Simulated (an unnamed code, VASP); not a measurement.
Al9H: VASP beside the unnamed code

INCAR

```
  PREC = Accurate
  ENCUT = 520
  EDIFF = 1E-6
  ISMEAR = 0
  SIGMA = 0.1
  LREAL = False
  LASPH = True
  NELM = 60
  ALGO = Normal
  ISIF = 2
  LWAVE = False
  LCHARG = True
  LDIPOL = True
  IDIPOL = 3
  DIPOL = 0.5 0.5 0.313
  GGA = PE
  LELF = True
  LVHAR = True
  LVACPOTAV = True
  NBANDS = 25
```

KPOINTS

```
Automatic mesh
0
Gamma
  9 3 1
```

File POSCAR:

```
Al9H
1.0
    2.8543223330      0.0000000000      0.0000000000
   -1.4271611665      9.7033329366      0.0000000000
    0.0000000000      0.0000000000     21.7902708969
Al H
9 1
Direct
    0.5324485604      0.0648971207      0.1835681630
    0.6709687938      0.3419375876      0.2292758741
    0.2986728405      0.5973456810      0.2384174163
    0.9263768872      0.8527537744      0.2475589585
    0.0639738222      0.1277383808      0.2937147080
    0.1995905480      0.4042696935      0.3452583266
    0.8288544886      0.6597110299      0.3524478004
    0.4526361687      0.9111292155      0.3607640453
    0.5925232094      0.1814597089      0.4034034702
    1.3425232094      0.9314597089      0.4800431783
```

Input for the unnamed code:

```yaml
crystal:
  lattice:
    - [2.854322333, 0.0, 0.0]
    - [-1.4271611665, 9.7033329366, 0.0]
    - [0.0, 0.0, 21.7902708969]
  atoms:
    - { symbol: Al, position: [0.5324485604, 0.0648971207, 0.183568163] }
    - { symbol: Al, position: [0.6709687938, 0.3419375876, 0.2292758741] }
    - { symbol: Al, position: [0.2986728405, 0.597345681, 0.2384174163] }
    - { symbol: Al, position: [0.9263768872, 0.8527537744, 0.2475589585] }
    - { symbol: Al, position: [0.0639738222, 0.1277383808, 0.293714708] }
    - { symbol: Al, position: [0.199590548, 0.4042696935, 0.3452583266] }
    - { symbol: Al, position: [0.8288544886, 0.6597110299, 0.3524478004] }
    - { symbol: Al, position: [0.4526361687, 0.9111292155, 0.3607640453] }
    - { symbol: Al, position: [0.5925232094, 0.1814597089, 0.4034034702] }
    - { symbol: H, position: [1.3425232094, 0.9314597089, 0.4800431783] }
basis:
  ecutwfc: 420
kpoints:
  mp_grid: { grid: [9, 3, 1] }
hamiltonian:
  xc: pbe
scf:
  occupations: { method: gaussian, width: 0.1 }
output:
  forces: true
  eigenvalues: true
efield:
  axis: 3
  dipole_correction: true
  ramp_width: 0.04
```

Alike in both runs: task single point; functional PBE; k mesh 9 × 3 × 1; occupations gaussian, width 0.1 eV; no spin polarisation.

|  | VASP | unnamed code |
| --- | --- | --- |
| version | VASP 6.6.1 | unnamed code |
| potentials or method | VASP PAW PBE potentials, release 64 (Al, H) | scalar-relativistic, plane waves, PAW |
| plane-wave cutoff (eV) | 520 | 420 |
| valence electrons in the cell | 28 | 28 |

```tsv
	VASP	unnamed code	unnamed code less VASP
gap on the k mesh at the Fermi level (eV)	none	none	-
rms of the force components (eV/Å)	0.325	0.325	+0.0001
work function, face that differs most (eV)	5.14	5.14	-0.001
```

Atom by atom the forces differ by 0.001 eV/Å (rms over components). A gap of «none» marks a metal or a gap that the smearing closes.

How long it took:

- unnamed code: 8.8 s of wall time on 1 thread of an Intel Xeon 6975P-C (Granite Rapids), started by `dft run input.yaml --threads 1 --pin off --max-ram 3072MiB --backend cpu --events-out ev --progress --plain --runs-dir out`.

Each time is that of a single run on a host shared with other jobs, which can slow it. A run may also have computed things that aren't shown. The unnamed code was a development build.
